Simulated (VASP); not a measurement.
The system is Cs3GaCl6.

```xyz
10
Lattice="0.0000 5.5319 5.5319 5.5319 0.0000 5.5319 5.5319 5.5319 0.0000" Properties=species:S:1:pos:R:3 pbc="T T T"
Cs    8.2979    8.2979    8.2979
Cs    2.7660    2.7660    2.7660
Cs    5.5319    5.5319    5.5319
Ga    0.0000    0.0000    0.0000
Cl    2.3642    5.5319    5.5319
Cl    5.5319    5.3819    2.3642
Cl    8.6997    5.5319    5.5319
Cl    5.5319    2.3642    5.6819
Cl    5.5319    8.6997    5.3819
Cl    5.5319    5.6819    8.6997
```

| Item | Value |
| --- | --- |
| Program | VASP 6.6.1 |
| Task | relaxation of the atoms |
| Functional | PBEsol |
| Potentials or basis | VASP PAW PBE potentials, release 64 (Cs_sv, Ga_d, Cl) |
| Cutoff | 520 eV |
| k mesh | 4 × 4 × 4 |
| Occupations | gaussian, width 0.05 eV |
| Spin | no spin polarisation |

At the start: pressure -0.0 GPa; volume 33.86 Å³/atom.

Question: How do energy, volume and symmetry change on relaxing?

Answer: Over 25 steps the energy falls by 8.8 meV/atom at a fixed cell; space group I4/m (No. 87, to 0.1 Å) before and after.

The path:
```csv
step,energy change (eV),largest force (eV/Å),pressure (GPa)
1,0.0000,0.0532,-0.05
2,-0.0005,0.0406,-0.02
3,-0.0010,0.0434,0.03
4,-0.0015,0.0451,0.03
5,-0.0031,0.0488,0.03
6,-0.0066,0.0575,0.03
7,-0.0143,0.0692,0.02
8,-0.0317,0.0851,-0.02
9,-0.0637,0.2414,-0.18
10,0.0274,0.6395,-0.61
11,-0.0679,0.2877,-0.23
12,-0.0691,0.3292,-0.27
13,-0.0695,0.3284,-0.28
14,-0.0706,0.3258,-0.28
15,-0.0723,0.3213,-0.28
16,-0.0743,0.3132,-0.29
17,-0.0745,0.3100,-0.30
18,-0.0767,0.2851,-0.27
19,-0.0822,0.2086,-0.21
20,-0.0873,0.0511,-0.06
21,-0.0874,0.0455,-0.04
22,-0.0877,0.0387,-0.05
23,-0.0882,0.0187,-0.07
24,-0.0881,0.0232,-0.09
25,-0.0884,0.0038,-0.08
```

Final structure:
```yaml
crystal:
  lattice:
    - [0.00000, 5.53194, 5.53194]
    - [5.53194, 0.00000, 5.53194]
    - [5.53194, 5.53194, 0.00000]
  atoms:
    - { symbol: Cs, position: [0.75000, 0.75000, 0.75000] }
    - { symbol: Cs, position: [0.25000, 0.25000, 0.25000] }
    - { symbol: Cs, position: [0.50000, 0.50000, 0.50000] }
    - { symbol: Ga, position: [0.00000, 0.00000, 0.00000] }
    - { symbol: Cl, position: [0.78740, 0.21260, 0.21260] }
    - { symbol: Cl, position: [0.14803, 0.26676, 0.73324] }
    - { symbol: Cl, position: [0.21260, 0.78740, 0.78740] }
    - { symbol: Cl, position: [0.26676, 0.85197, 0.14803] }
    - { symbol: Cl, position: [0.73324, 0.14803, 0.85197] }
    - { symbol: Cl, position: [0.85197, 0.73324, 0.26676] }
```

Caveat: the PAW data sets were made with another functional, which shifts forces and pressure a little.

Time and hardware: the PBEsol relaxation behind this (10 atoms in its input) took 28 min of wall time on 2 MPI ranks of Intel Xeon Platinum 8488C (Sapphire Rapids). Command: `mpirun -np 2 vasp_std > vasp.out`. The host was shared with other jobs.
